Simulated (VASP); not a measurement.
# HfSi3W (C222) in VASP: single point with PBE

Aim: the single point of HfSi3W with PBE.

Everything below comes from runs of VASP 6.6.1. Logs are shortened: lines on timing, memory, paths and dates and some standing lists are left out, and cuts for length are marked.

## (1) The cell of the first run

It takes space group C222 (No. 21, orthorhombic). The conventional cell has a = 5.512 Å, b = 5.576 Å, c = 6.391 Å, α = 90.00°, β = 90.00°, γ = 90.00°. Within 3.5 Å of Hf (site symmetry 222) lie 6 Si at 2.68 to 3.20 Å and 4 W at 2.76 to 2.79 Å. Si (site symmetry 222) has 4 Si at 2.39 Å and 2 Hf at 3.20 Å within 3.2 Å. Si (site symmetry 2) has 2 Si at 2.39 Å and 2 Hf at 2.68 Å and 2 W at 2.68 Å within 3.2 Å. Within 3.5 Å of W (site symmetry 222) lie 4 Si at 2.68 Å and 4 Hf at 2.76 to 2.79 Å.

The cell was generated, and may not be a known phase.

## (2) Single point, PBE

File INCAR:

```
PREC = Accurate
ENCUT = 500
EDIFF = 1E-6
ISMEAR = 0
SIGMA = 0.2
LREAL = F
LASPH = T
NELM = 120
ALGO = Normal
ISIF = 2
LWAVE = F
LCHARG = F
GGA = PE
NBANDS = 26
GGA_COMPAT = F
```

File KPOINTS:

```
Automatic mesh
0
Gamma
  5 5 3
```

File POSCAR:

```
HfSi3W
1.0
    2.7558017655     -2.7879460492      0.0000000000
    2.7558017655      2.7879460492      0.0000000000
    0.0000000000      0.0000000000      6.3914448079
Hf Si W
1 3 1
Direct
    0.5000000000      0.5000000000      0.0000000000
    0.5000000000      0.5000000000      0.5000000000
    0.0000000000      0.5000000000      0.7139799868
    0.5000000000      0.0000000000      0.2860200132
    0.0000000000      0.0000000000      0.0000000000
```

Potentials or basis: VASP PAW PBE potentials, release 64 (Hf_pv, Si, W_sv).

Launch:

```
cat potpaw_PBE.64/Hf_pv/POTCAR potpaw_PBE.64/Si/POTCAR potpaw_PBE.64/W_sv/POTCAR > POTCAR
mpirun -np 1 vasp_std > vasp.out
```

OUTCAR:

```text
PREC = Accurate
   ENCUT = 500
   EDIFF = 1E-6
   ISMEAR = 0
   LREAL = F
   LASPH = T
   NELM = 120
   ISIF = 2
   GGA = PE

 ion  position               nearest neighbor table
   1  0.500  0.500  0.000-   3 2.68   4 2.68   4 2.68   3 2.68   5 2.76   5 2.76   5 2.79   5 2.79
                             2 3.20   2 3.20
   2  0.500  0.500  0.500-   3 2.39   4 2.39   4 2.39   3 2.39   1 3.20   1 3.20
   3  0.000  0.500  0.714-   2 2.39   2 2.39   5 2.68   5 2.68   1 2.68   1 2.68
   4  0.500  0.000  0.286-   2 2.39   2 2.39   5 2.68   1 2.68   1 2.68   5 2.68
   5  0.000  0.000  0.000-   3 2.68   4 2.68   3 2.68   4 2.68   1 2.76   1 2.76   1 2.79   1 2.79

  LATTYP: Found a base centered orthorhombic cell.
 ALAT       =     5.5116035310
 B/A-ratio  =     1.0116642220
 C/A-ratio  =     1.1596343554

  Lattice vectors:

 A1 = (   2.7558017655,  -2.7879460492,   0.0000000000)
 A2 = (   2.7558017655,   2.7879460492,   0.0000000000)
 A3 = (   0.0000000000,   0.0000000000,   6.3914448079)

Analysis of symmetry for initial positions (statically):
=====================================================================
 Subroutine PRICEL returns:
 Original cell was already a primitive cell.

 Routine SETGRP: Setting up the symmetry group for a
 base centered orthorhombic supercell.

 Subroutine GETGRP returns: Found  4 space group operations
 (whereof  4 operations were pure point group operations)
 out of a pool of  8 trial point group operations.

The static configuration has the point symmetry D_2 .

Analysis of symmetry for dynamics (positions and initial velocities):
=====================================================================
 Subroutine PRICEL returns:
 Original cell was already a primitive cell.

 Routine SETGRP: Setting up the symmetry group for a
 base centered orthorhombic supercell.

 Subroutine GETGRP returns: Found  4 space group operations
 (whereof  4 operations were pure point group operations)
 out of a pool of  8 trial point group operations.

The dynamic configuration has the point symmetry D_2 .

 Subroutine INISYM returns: Found  4 space group operations
 (whereof  4 operations are pure point group operations),
 and found     1 'primitive' translations

----------------------------------------------------------------------------------------

                                     Primitive cell

  volume of cell :      98.2113

  direct lattice vectors                    reciprocal lattice vectors
     2.755801765 -2.787946049  0.000000000     0.181435402 -0.179343499  0.000000000
     2.755801765  2.787946049  0.000000000     0.181435402  0.179343499  0.000000000
     0.000000000  0.000000000  6.391444808     0.000000000  0.000000000  0.156459147

  length of vectors
     3.920087568  3.920087568  6.391444808     0.255113496  0.255113496  0.156459147

  position of ions in fractional coordinates (direct lattice)
     0.500000000  0.500000000  0.000000000
     0.500000000  0.500000000  0.500000000
     0.000000000  0.500000000  0.713979987
     0.500000000  0.000000000  0.286020013
     0.000000000  0.000000000  0.000000000

  ion indices of the primitive-cell ions
   primitive index   ion index
                 1           1
                 2           2
                 3           3
                 4           4
                 5           5

----------------------------------------------------------------------------------------

 KPOINTS: Automatic mesh

Automatic generation of k-mesh.
 Grid dimensions read from file:
 generate k-points for:    5    5    3

 Generating k-lattice:

  Cartesian coordinates                     Fractional coordinates (reciprocal lattice)
     0.036287080 -0.035868700  0.000000000     0.200000000  0.000000000  0.000000000
     0.036287080  0.035868700  0.000000000     0.000000000  0.200000000  0.000000000
     0.000000000  0.000000000  0.052153049     0.000000000  0.000000000  0.333333333

  Length of vectors
     0.051022699  0.051022699  0.052153049

  Shift w.r.t. Gamma in fractional coordinates (k-lattice)
     0.000000000  0.000000000  0.000000000

 Subroutine IBZKPT returns following result:
 ===========================================

 Found     18 irreducible k-points:

 Following reciprocal coordinates:
            Coordinates               Weight
  0.000000  0.000000  0.000000      1.000000
  0.200000  0.000000  0.000000      4.000000
  0.400000 -0.000000  0.000000      4.000000
  0.200000  0.200000  0.000000      2.000000
  0.400000  0.200000  0.000000      4.000000
 -0.400000  0.200000  0.000000      4.000000
[... 10 lines left out ...]
  0.400000  0.400000  0.333333      4.000000
 -0.400000  0.400000  0.333333      4.000000
   k-points           NKPTS =     18   k-points in BZ     NKDIM =     18   number of bands    NBANDS=     26
   number of dos      NEDOS =    301   number of ions     NIONS =      5
   total plane-waves  NPLWV =  43200
   dimension x,y,z NGX =    30 NGY =   30 NGZ =   48
   dimension x,y,z NGXF=    60 NGYF=   60 NGZF=   96
   ions per type =               1   3   1
   NGX,Y,Z   is equivalent  to a cutoff of  12.72, 12.72, 12.49 a.u.
   NGXF,Y,Z  is equivalent  to a cutoff of  25.45, 25.45, 24.97 a.u.
 SYSTEM =  unknown system
   PREC   = accura    normal or accurate (medium, high low for compatibility)
   ISTART =      0    job   : 0-new  1-cont  2-samecut
   ICHARG =      2    charge: 1-file 2-atom 10-const
   ISPIN  =      1    spin polarized calculation?
   LNONCOLLINEAR =      F non collinear calculations
   LSORBIT =      F    spin-orbit coupling
   LASPH  =      T    aspherical Exc in radial PAW
   ENCUT  =  500.0 eV  36.75 Ry    6.06 a.u.   7.15  7.15 11.65*2*pi/ulx,y,z
   NELM   =    120;   NELMIN=  2; NELMDL= -5     # of ELM steps
   EDIFF  = 0.1E-05   stopping-criterion for ELM
   LREAL  =      F    real-space projection
   EDIFFG = 0.1E-04   stopping-criterion for IOM
   NSW    =      0    number of steps for IOM
   IBRION =     -1    ionic relax: 0-MD 1-quasi-New 2-CG
   NFREE  =      0    steps in history (QN), initial steepest desc. (CG)
   ISIF   =      2    stress and relaxation
   ISYM   =      2    0-nonsym 1-usesym 2-fastsym
   POTIM  = 0.5000    time-step for ionic-motion
   TEBEG  =    0.0;   TEEND  =   0.0 temperature during run
   PSTRESS=    0.0 pullay stress
   NELECT =      36.0000    total number of electrons
   NUPDOWN=      -1.0000    fix difference up-down
   EMIN   =  10.00;   EMAX   =-10.00  energy-range for DOS
   EFERMI =   0.00;   METHOD = LEGACY
   ISMEAR =     0;   SIGMA  =   0.20  broadening in eV -4-tet -1-fermi 0-gaus
   EFERMI_NEDOS =   21; number of points for ismear=-14 and -15
   IALGO  =     38    algorithm
   IMIX   =      4    mixing-type and parameters
     AMIX     =   0.40;   BMIX     =  1.00
     AMIX_MAG =   1.60;   BMIX_MAG =  1.00
  volume/ion in A,a.u.               =      19.64       132.55
  Fermi-wavevector in a.u.,A,eV,Ry     =   1.171625  2.214050 18.676779  1.372705
  Thomas-Fermi vector in A             =   2.308066
   LORBIT       =      0    0 simple, 1 ext, 2 COOP (PROOUT), +10 PAW based schemes
   GGA     = PE    functional components
   LHFCALC =     F    Hartree Fock is set to
   AEXX    =    0.0000 exact exchange contribution
   IVDW    =     0    specifies the selected vdW correction
   LEPSILON=     F    determine dielectric tensor
   LRPA    =     F    only Hartree local field effects (RPA)
 non-spin polarized calculation
 Gauss-broadening in eV      SIGMA  =   0.20
  energy-cutoff  :      500.00
  volume of cell :       98.21
 maximum number of plane-waves:      2523
 NGX is ok and might be reduce to    30

 number of electron      35.9999999 magnetization

 Free energy of the ion-electron system (eV)
  ---------------------------------------------------
  ext. energy  EPLUGINS =         0.00000000
  ---------------------------------------------------
  free energy    TOTEN  =       -37.53874965 eV

  energy without entropy =      -37.46816888  energy(sigma->0) =      -37.50345926

 E-fermi :   6.0393     XC(G=0): -10.5458

 val. band max:        6.0254969203   @ k =   0.4000  -0.0000   0.0000
 cond. band min:       6.0535162682   @ k =  -0.4000   0.2000   0.0000
 fundamental gap:      0.0280193479
 Fermi energy:         6.0392601480

 k-point     1 :       0.0000    0.0000    0.0000
  band No.  band energies     occupation
      1     -67.0341      2.00000
      2     -31.3140      2.00000
      3     -31.3043      2.00000
      4     -31.2705      2.00000
      5     -24.2628      2.00000
      6     -23.9426      2.00000
[... 18 lines left out ...]
     25      10.2540      0.00000
     26      11.3718      0.00000

 k-point     2 :       0.2000    0.0000    0.0000
  band No.  band energies     occupation
      1     -67.0340      2.00000
      2     -31.3117      2.00000
      3     -31.3013      2.00000
      4     -31.2693      2.00000
      5     -24.2621      2.00000
      6     -23.9800      2.00000
[... 18 lines left out ...]
     25      10.5096      0.00000
     26      10.9633      0.00000

 k-point     3 :       0.4000   -0.0000    0.0000
  band No.  band energies     occupation
      1     -67.0340      2.00000
      2     -31.3112      2.00000
      3     -31.2929      2.00000
      4     -31.2674      2.00000
      5     -24.2609      2.00000
      6     -24.0402      2.00000
[... 18 lines left out ...]
     25       9.4953      0.00000
     26      10.1403      0.00000

 k-point     4 :       0.2000    0.2000    0.0000
  band No.  band energies     occupation
      1     -67.0340      2.00000
      2     -31.3155      2.00000
      3     -31.3013      2.00000
      4     -31.2682      2.00000
      5     -24.2609      2.00000
      6     -24.0152      2.00000
[... 18 lines left out ...]
     25      10.1210      0.00000
     26      10.8310      0.00000

 k-point     5 :       0.4000    0.2000    0.0000
  band No.  band energies     occupation
      1     -67.0339      2.00000
      2     -31.3203      2.00000
      3     -31.3074      2.00000
      4     -31.2666      2.00000
      5     -24.2587      2.00000
      6     -24.0283      2.00000
[... 18 lines left out ...]
     25      10.1109      0.00000
     26      10.4319      0.00000

 k-point     6 :      -0.4000    0.2000    0.0000
  band No.  band energies     occupation
      1     -67.0339      2.00000
      2     -31.3264      2.00000
      3     -31.3041      2.00000
      4     -31.2666      2.00000
      5     -24.2585      2.00000
      6     -24.0199      2.00000
[... 253 lines left out ...]
 k-point    15 :      -0.4000    0.2000    0.3333
  band No.  band energies     occupation
      1     -67.0339      2.00000
      2     -31.3264      2.00000
      3     -31.3041      2.00000
      4     -31.2666      2.00000
      5     -24.2587      2.00000
      6     -24.0199      2.00000
[... 18 lines left out ...]
     25      10.2334      0.00000
     26      10.5792      0.00000

 k-point    16 :      -0.2000    0.2000    0.3333
  band No.  band energies     occupation
      1     -67.0340      2.00000
      2     -31.3250      2.00000
      3     -31.2963      2.00000
      4     -31.2683      2.00000
      5     -24.2608      2.00000
      6     -24.0045      2.00000
[... 18 lines left out ...]
     25      10.4080      0.00000
     26      10.8513      0.00000

 k-point    17 :       0.4000    0.4000    0.3333
  band No.  band energies     occupation
      1     -67.0337      2.00000
      2     -31.3342      2.00000
      3     -31.3341      2.00000
      4     -31.2652      2.00000
      5     -24.2550      2.00000
      6     -23.9910      2.00000
[... 18 lines left out ...]
     25      10.4656      0.00000
     26      10.7807      0.00000

 k-point    18 :      -0.4000    0.4000    0.3333
  band No.  band energies     occupation
      1     -67.0337      2.00000
      2     -31.3432      2.00000
      3     -31.3268      2.00000
      4     -31.2653      2.00000
      5     -24.2550      2.00000
      6     -23.9877      2.00000
[... 18 lines left out ...]
     25      10.3606      0.00000
     26      10.8105      0.00000

------------------------ aborting loop because EDIFF is reached ----------------------------------------

  FORCE on cell =-STRESS in cart. coord.  units (eV):
  Direction    XX          YY          ZZ          XY          YZ          ZX
  --------------------------------------------------------------------------------------
  -------------------------------------------------------------------------------------
  Total        0.2126515     -0.1169066     -0.2278827      0.0000000      0.0000000      0.0000000
  in kB        3.4691074     -1.9071653     -3.7175821      0.0000000      0.0000000      0.0000000
  external PRESSURE =      -0.7185467 kB  Pullay stress =       0.0000000 kB

 VOLUME and BASIS-vectors are now :
 -----------------------------------------------------------------------------
  energy-cutoff  :      500.00
  volume of cell :       98.21
      direct lattice vectors                 reciprocal lattice vectors
     2.755801765 -2.787946049  0.000000000     0.181435402 -0.179343499  0.000000000
     2.755801765  2.787946049  0.000000000     0.181435402  0.179343499  0.000000000
     0.000000000  0.000000000  6.391444808     0.000000000  0.000000000  0.156459147

 POSITION                                       TOTAL-FORCE (eV/Angst)
 -----------------------------------------------------------------------------------
      2.75580      0.00000      0.00000         0.000000     -0.000000      0.000000
      2.75580      0.00000      3.19572         0.000000      0.000000      0.000000
      1.37790      1.39397      4.56336         0.000000     -0.000000      0.022521
      1.37790     -1.39397      1.82808        -0.000000     -0.000000     -0.022521
      0.00000      0.00000      0.00000         0.000000      0.000000      0.000000
 -----------------------------------------------------------------------------------
    total drift:                                0.000000     -0.000000      0.000000

  FREE ENERGIE OF THE ION-ELECTRON SYSTEM (eV)
  ---------------------------------------------------
  free  energy   TOTEN  =       -37.5387496450 eV

  energy  without entropy=      -37.4681688807  energy(sigma->0) =      -37.50345926
```

It took 39 s on 1 thread of Intel Xeon 8481C, shared host; peak memory 0.22 GiB.

Results:

```yaml
Free_energy: -37.5387 eV
Pressure: -0.1 GPa
Largest_force: 0.023 eV/Å
Band_gap_on_the_k_mesh: zero (bands 18 and 19 overlap by 0.48 eV)
```

Forces in eV/Å, atoms in the order of the input:
```
Hf   0.000  0.000  0.000
Si   0.000  0.000  0.000
Si   0.000  0.000  0.023
Si   0.000  0.000 -0.023
W    0.000  0.000  0.000
```

Stress tensor (GPa, compression positive):
```
 0.35  0.00  0.00
 0.00 -0.19  0.00
 0.00  0.00 -0.37
```

Caveat: spin-orbit coupling is left out, which moves the levels of the heavy elements.

The gap in the log of VASP goes by the Fermi energy; the results here count the filled bands.